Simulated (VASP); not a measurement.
# BeZn3Te (P4mm) in VASP: single point with PBE

Aim: the single point of BeZn3Te with PBE.

All numbers are computed with VASP 6.6.1; they aren't measurements. Logs are shortened: lines on timing, memory, paths and dates and some standing lists are left out, and cuts for length are marked.

### 1 The cell of the first run

It takes space group P4mm (No. 99, tetragonal). The conventional cell has a = 4.418 Å, b = 4.418 Å, c = 4.610 Å, α = 90.00°, β = 90.00°, γ = 90.00°. Within 3.0 Å of Be (site symmetry 4mm) lie 6 Zn at 2.26 to 2.37 Å. Zn (site symmetry 2mm) has 2 Be at 2.37 Å and 6 Zn at 2.66 to 3.12 Å and 2 Te at 3.05 Å within 3.2 Å. Within 3.0 Å of Zn (site symmetry 4mm) lie 2 Be at 2.26 to 2.35 Å and 4 Zn at 2.66 Å. Within 4.0 Å of Te (site symmetry 4mm) lie 12 Zn at 3.05 to 3.34 Å and 4 Be at 3.36 Å.

The cell was generated, and may not be a known phase.

### 2 Single point, PBE

INCAR reads:

```
PREC = Accurate
ENCUT = 600
EDIFF = 1E-6
ISMEAR = 0
SIGMA = 0.2
LREAL = F
LASPH = T
NELM = 120
ALGO = Normal
ISIF = 2
LWAVE = F
LCHARG = F
GGA = PE
NBANDS = 30
GGA_COMPAT = F
```

KPOINTS reads:

```
Automatic mesh
0
Gamma
  4 4 4
```

POSCAR reads:

```
BeZn3Te
1.0
    4.4176447669      0.0000000000      0.0000000000
    0.0000000000      4.4176447669      0.0000000000
    0.0000000000      0.0000000000      4.6097457682
Be Zn Te
1 3 1
Direct
    0.0000000000      0.0000000000      0.1109591525
    0.5000000000      0.0000000000      0.9217728088
    0.0000000000      0.5000000000      0.9217728088
    0.0000000000      0.0000000000      0.6009462314
    0.5000000000      0.5000000000      0.3793499484
```

Potentials or basis: VASP PAW PBE potentials, release 64 (Be, Zn, Te).

Launch:

```bash
$ cat potpaw_PBE.64/Be/POTCAR potpaw_PBE.64/Zn/POTCAR potpaw_PBE.64/Te/POTCAR > POTCAR
$ mpirun -np 1 vasp_std > vasp.out
```

OUTCAR:

```text
PREC = Accurate
   ENCUT = 600
   EDIFF = 1E-6
   ISMEAR = 0
   LREAL = F
   LASPH = T
   NELM = 120
   ISIF = 2
   GGA = PE

 ion  position               nearest neighbor table
   1  0.000  0.000  0.111-   4 2.26   4 2.35   2 2.37   3 2.37   3 2.37   2 2.37
   2  0.500  0.000  0.922-   1 2.37   1 2.37   4 2.66   4 2.66   5 3.05   5 3.05   5 3.34   5 3.34

   3  0.000  0.500  0.922-   1 2.37   1 2.37   4 2.66   4 2.66   5 3.05   5 3.05   5 3.34   5 3.34

   4  0.000  0.000  0.601-   1 2.26   1 2.35   2 2.66   3 2.66   3 2.66   2 2.66   5 3.29   5 3.29
                             5 3.29   5 3.29
   5  0.500  0.500  0.379-   2 3.05   3 3.05   2 3.05   3 3.05   4 3.29   4 3.29   4 3.29   4 3.29
                             3 3.34   2 3.34   3 3.34   2 3.34

  LATTYP: Found a simple tetragonal cell.
 ALAT       =     4.4176447669
 C/A-ratio  =     1.0434849363

  Lattice vectors:

 A1 = (   4.4176447669,   0.0000000000,   0.0000000000)
 A2 = (   0.0000000000,   4.4176447669,   0.0000000000)
 A3 = (   0.0000000000,   0.0000000000,   4.6097457682)

Analysis of symmetry for initial positions (statically):
=====================================================================
 Subroutine PRICEL returns:
 Original cell was already a primitive cell.

 Routine SETGRP: Setting up the symmetry group for a
 simple tetragonal supercell.

 Subroutine GETGRP returns: Found  8 space group operations
 (whereof  8 operations were pure point group operations)
 out of a pool of 16 trial point group operations.

The static configuration has the point symmetry C_4v.

Analysis of symmetry for dynamics (positions and initial velocities):
=====================================================================
 Subroutine PRICEL returns:
 Original cell was already a primitive cell.

 Routine SETGRP: Setting up the symmetry group for a
 simple tetragonal supercell.

 Subroutine GETGRP returns: Found  8 space group operations
 (whereof  8 operations were pure point group operations)
 out of a pool of 16 trial point group operations.

The dynamic configuration has the point symmetry C_4v.

 Subroutine INISYM returns: Found  8 space group operations
 (whereof  8 operations are pure point group operations),
 and found     1 'primitive' translations

----------------------------------------------------------------------------------------

                                     Primitive cell

  volume of cell :      89.9619

  direct lattice vectors                    reciprocal lattice vectors
     4.417644767  0.000000000  0.000000000     0.226364964  0.000000000  0.000000000
     0.000000000  4.417644767  0.000000000     0.000000000  0.226364964  0.000000000
     0.000000000  0.000000000  4.609745768     0.000000000  0.000000000  0.216931703

  length of vectors
     4.417644767  4.417644767  4.609745768     0.226364964  0.226364964  0.216931703

  position of ions in fractional coordinates (direct lattice)
     0.000000000  0.000000000  0.110959153
     0.500000000  0.000000000  0.921772809
     0.000000000  0.500000000  0.921772809
     0.000000000  0.000000000  0.600946231
     0.500000000  0.500000000  0.379349948

  ion indices of the primitive-cell ions
   primitive index   ion index
                 1           1
                 2           2
                 3           3
                 4           4
                 5           5

----------------------------------------------------------------------------------------

 KPOINTS: Automatic mesh

Automatic generation of k-mesh.
 Grid dimensions read from file:
 generate k-points for:    4    4    4

 Generating k-lattice:

  Cartesian coordinates                     Fractional coordinates (reciprocal lattice)
     0.056591241  0.000000000  0.000000000     0.250000000  0.000000000  0.000000000
     0.000000000  0.056591241  0.000000000     0.000000000  0.250000000  0.000000000
     0.000000000  0.000000000  0.054232926     0.000000000  0.000000000  0.250000000

  Length of vectors
     0.056591241  0.056591241  0.054232926

  Shift w.r.t. Gamma in fractional coordinates (k-lattice)
     0.000000000  0.000000000  0.000000000

 Subroutine IBZKPT returns following result:
 ===========================================

 Found     18 irreducible k-points:

 Following reciprocal coordinates:
            Coordinates               Weight
  0.000000  0.000000  0.000000      1.000000
  0.250000  0.000000  0.000000      4.000000
  0.500000  0.000000  0.000000      2.000000
  0.250000  0.250000  0.000000      4.000000
  0.500000  0.250000  0.000000      4.000000
  0.500000  0.500000  0.000000      1.000000
[... 10 lines left out ...]
  0.500000  0.250000  0.500000      4.000000
  0.500000  0.500000  0.500000      1.000000
   k-points           NKPTS =     18   k-points in BZ     NKDIM =     18   number of bands    NBANDS=     30
   number of dos      NEDOS =    301   number of ions     NIONS =      5
   total plane-waves  NPLWV =  51840
   dimension x,y,z NGX =    36 NGY =   36 NGZ =   40
   dimension x,y,z NGXF=    72 NGYF=   72 NGZF=   80
   ions per type =               1   3   1
   NGX,Y,Z   is equivalent  to a cutoff of  13.55, 13.55, 14.43 a.u.
   NGXF,Y,Z  is equivalent  to a cutoff of  27.10, 27.10, 28.85 a.u.
 SYSTEM =  unknown system
   PREC   = accura    normal or accurate (medium, high low for compatibility)
   ISTART =      0    job   : 0-new  1-cont  2-samecut
   ICHARG =      2    charge: 1-file 2-atom 10-const
   ISPIN  =      1    spin polarized calculation?
   LNONCOLLINEAR =      F non collinear calculations
   LSORBIT =      F    spin-orbit coupling
   LASPH  =      T    aspherical Exc in radial PAW
   ENCUT  =  600.0 eV  44.10 Ry    6.64 a.u.   8.82  8.82  9.21*2*pi/ulx,y,z
   NELM   =    120;   NELMIN=  2; NELMDL= -5     # of ELM steps
   EDIFF  = 0.1E-05   stopping-criterion for ELM
   LREAL  =      F    real-space projection
   EDIFFG = 0.1E-04   stopping-criterion for IOM
   NSW    =      0    number of steps for IOM
   IBRION =     -1    ionic relax: 0-MD 1-quasi-New 2-CG
   NFREE  =      0    steps in history (QN), initial steepest desc. (CG)
   ISIF   =      2    stress and relaxation
   ISYM   =      2    0-nonsym 1-usesym 2-fastsym
   POTIM  = 0.5000    time-step for ionic-motion
   TEBEG  =    0.0;   TEEND  =   0.0 temperature during run
   PSTRESS=    0.0 pullay stress
   NELECT =      44.0000    total number of electrons
   NUPDOWN=      -1.0000    fix difference up-down
   EMIN   =  10.00;   EMAX   =-10.00  energy-range for DOS
   EFERMI =   0.00;   METHOD = LEGACY
   ISMEAR =     0;   SIGMA  =   0.20  broadening in eV -4-tet -1-fermi 0-gaus
   EFERMI_NEDOS =   21; number of points for ismear=-14 and -15
   IALGO  =     38    algorithm
   IMIX   =      4    mixing-type and parameters
     AMIX     =   0.40;   BMIX     =  1.00
     AMIX_MAG =   1.60;   BMIX_MAG =  1.00
  volume/ion in A,a.u.               =      17.99       121.42
  Fermi-wavevector in a.u.,A,eV,Ry     =   1.289851  2.437465 22.636224  1.663716
  Thomas-Fermi vector in A             =   2.421719
   LORBIT       =      0    0 simple, 1 ext, 2 COOP (PROOUT), +10 PAW based schemes
   GGA     = PE    functional components
   LHFCALC =     F    Hartree Fock is set to
   AEXX    =    0.0000 exact exchange contribution
   IVDW    =     0    specifies the selected vdW correction
   LEPSILON=     F    determine dielectric tensor
   LRPA    =     F    only Hartree local field effects (RPA)
 non-spin polarized calculation
 Gauss-broadening in eV      SIGMA  =   0.20
  energy-cutoff  :      600.00
  volume of cell :       89.96
 maximum number of plane-waves:      3064
 NGX is ok and might be reduce to    36

 number of electron      43.9999990 magnetization

 Free energy of the ion-electron system (eV)
  ---------------------------------------------------
  ext. energy  EPLUGINS =         0.00000000
  ---------------------------------------------------
  free energy    TOTEN  =        -8.82875172 eV

  energy without entropy =       -8.78078594  energy(sigma->0) =       -8.80476883

 E-fermi :   4.4483     XC(G=0): -10.4911

 val. band max:        4.3296651291   @ k =   0.2500   0.0000   0.5000
 cond. band min:       4.4492292875   @ k =   0.5000   0.2500   0.2500
 fundamental gap:      0.1195641584
 Fermi energy:         4.4482792521

 k-point     1 :       0.0000    0.0000    0.0000
  band No.  band energies     occupation
      1      -7.9086      2.00000
      2      -4.0497      2.00000
      3      -3.2575      2.00000
      4      -3.2543      2.00000
      5      -3.2543      2.00000
      6      -3.1517      2.00000
[... 22 lines left out ...]
     29       9.9802      0.00000
     30      10.4421      0.00000

 k-point     2 :       0.2500    0.0000    0.0000
  band No.  band energies     occupation
      1      -7.6619      2.00000
      2      -3.9927      2.00000
      3      -3.2594      2.00000
      4      -3.2340      2.00000
      5      -3.1962      2.00000
      6      -3.1504      2.00000
[... 22 lines left out ...]
     29       9.6961      0.00000
     30      10.3648      0.00000

 k-point     3 :       0.5000    0.0000    0.0000
  band No.  band energies     occupation
      1      -7.3510      2.00000
      2      -4.0345      2.00000
      3      -3.2782      2.00000
      4      -3.2432      2.00000
      5      -3.2183      2.00000
      6      -3.1357      2.00000
[... 22 lines left out ...]
     29      10.5798      0.00000
     30      11.5741      0.00000

 k-point     4 :       0.2500    0.2500    0.0000
  band No.  band energies     occupation
      1      -7.4405      2.00000
      2      -3.8781      2.00000
      3      -3.2560      2.00000
      4      -3.2159      2.00000
      5      -3.1902      2.00000
      6      -3.1798      2.00000
[... 418 lines left out ...]
     29      11.0155      0.00000
     30      11.2670      0.00000

 k-point    17 :       0.5000    0.2500    0.5000
  band No.  band energies     occupation
      1      -6.9517      2.00000
      2      -3.5212      2.00000
      3      -3.4531      2.00000
      4      -3.2717      2.00000
      5      -3.1825      2.00000
      6      -3.1373      2.00000
[... 22 lines left out ...]
     29      12.3295      0.00000
     30      12.8362      0.00000

 k-point    18 :       0.5000    0.5000    0.5000
  band No.  band energies     occupation
      1      -6.8345      2.00000
      2      -3.5247      2.00000
      3      -3.5247      2.00000
      4      -3.2714      2.00000
      5      -3.1702      2.00000
      6      -3.1135      2.00000
[... 22 lines left out ...]
     29      14.0568      0.00000
     30      14.0578      0.00000

------------------------ aborting loop because EDIFF is reached ----------------------------------------

  FORCE on cell =-STRESS in cart. coord.  units (eV):
  Direction    XX          YY          ZZ          XY          YZ          ZX
  --------------------------------------------------------------------------------------
  -------------------------------------------------------------------------------------
  Total        0.3302165      0.3302165      0.2206268      0.0000000      0.0000000      0.0000000
  in kB        5.8809942      5.8809942      3.9292560      0.0000000      0.0000000      0.0000000
  external PRESSURE =       5.2304148 kB  Pullay stress =       0.0000000 kB

 VOLUME and BASIS-vectors are now :
 -----------------------------------------------------------------------------
  energy-cutoff  :      600.00
  volume of cell :       89.96
      direct lattice vectors                 reciprocal lattice vectors
     4.417644767  0.000000000  0.000000000     0.226364964  0.000000000  0.000000000
     0.000000000  4.417644767  0.000000000     0.000000000  0.226364964  0.000000000
     0.000000000  0.000000000  4.609745768     0.000000000  0.000000000  0.216931703

 POSITION                                       TOTAL-FORCE (eV/Angst)
 -----------------------------------------------------------------------------------
      0.00000      0.00000      0.51149         0.000000     -0.000000     -0.029571
      2.20882      0.00000      4.24914         0.000000     -0.000000      0.004821
      0.00000      2.20882      4.24914         0.000000     -0.000000      0.004821
      0.00000      0.00000      2.77021         0.000000     -0.000000      0.001392
      2.20882      2.20882      1.74871         0.000000      0.000000      0.018536
 -----------------------------------------------------------------------------------
    total drift:                                0.000000      0.000000      0.000006

  FREE ENERGIE OF THE ION-ELECTRON SYSTEM (eV)
  ---------------------------------------------------
  free  energy   TOTEN  =        -8.8287517172 eV

  energy  without entropy=       -8.7807859387  energy(sigma->0) =       -8.80476883
```

Run time: 55 s. Hardware: 1 thread of Intel Xeon 8481C, shared host; peak memory 0.25 GiB.

What came out:

```
Free energy            : -8.8288 eV
Pressure               : 0.5 GPa
Largest force          : 0.030 eV/Å
Band gap on the k mesh : zero (bands 22 and 23 overlap by 3.81 eV)
```

Forces on the atoms (eV/Å):
```
Be   0.000  0.000 -0.030
Zn   0.000  0.000  0.005
Zn   0.000  0.000  0.005
Zn   0.000  0.000  0.001
Te   0.000  0.000  0.019
```

Caveat: spin-orbit coupling is left out, which moves the levels of the heavy elements.

The gap in the log of VASP goes by the Fermi energy; the results here count the filled bands.